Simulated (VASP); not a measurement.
Input of a VASP 6.6.1 run:

INCAR

```
SYSTEM = TiB2
ALGO = Normal
EDIFF = 1E-6
ENCUT = 500
GGA = PS
GGA_COMPAT = .False.
ISIF = 2
ISMEAR = -1
LASPH = .True.
LCHARG = .True.
LELF = .True.
LREAL = .False.
LVHAR = .True.
LWAVE = .False.
NBANDS = 16
NELM = 120
PREC = Accurate
SIGMA = 0.05
```

KPOINTS

```
k-points
0
Gamma
  12 12 10
  0 0 0
```

POSCAR

```
TiB2
1.0
    3.0292000000      0.0000000000      0.0000000000
   -1.5146000000      2.6233641531      0.0000000000
    0.0000000000      0.0000000000      3.2284000000
Ti B
1 2
Direct
    0.0000000000      0.0000000000      0.0000000000
    0.3333333333      0.6666666667      0.5000000000
    0.6666666667      0.3333333333      0.5000000000
```

Potentials or basis: VASP PAW PBE potentials, release 64 (Ti_sv, B).

Command:

```bash
$ cat potpaw_PBE.64/Ti_sv/POTCAR potpaw_PBE.64/B/POTCAR > POTCAR
$ mpirun -np 1 vasp_std > vasp.out
```

**Question.** Estimate the band gap on the k mesh.

**Answer.** Zero (bands 9 and 10 overlap by 0.56 eV).

**Question.** Estimate the pressure.

**Answer.** -4.7 GPa.

Stress tensor (GPa, compression positive):
```
-3.79  0.00  0.00
 0.00 -3.79  0.00
 0.00  0.00 -6.56
```

Caveat: the cell stands under tension; the PAW data sets were made with another functional, which shifts forces and pressure a little.

Time and hardware: the PBEsol single point behind this (3 atoms in its input) took 34 s (wall time) on one MPI rank of Intel Xeon 8481C. The host was shared, so the time is rough.
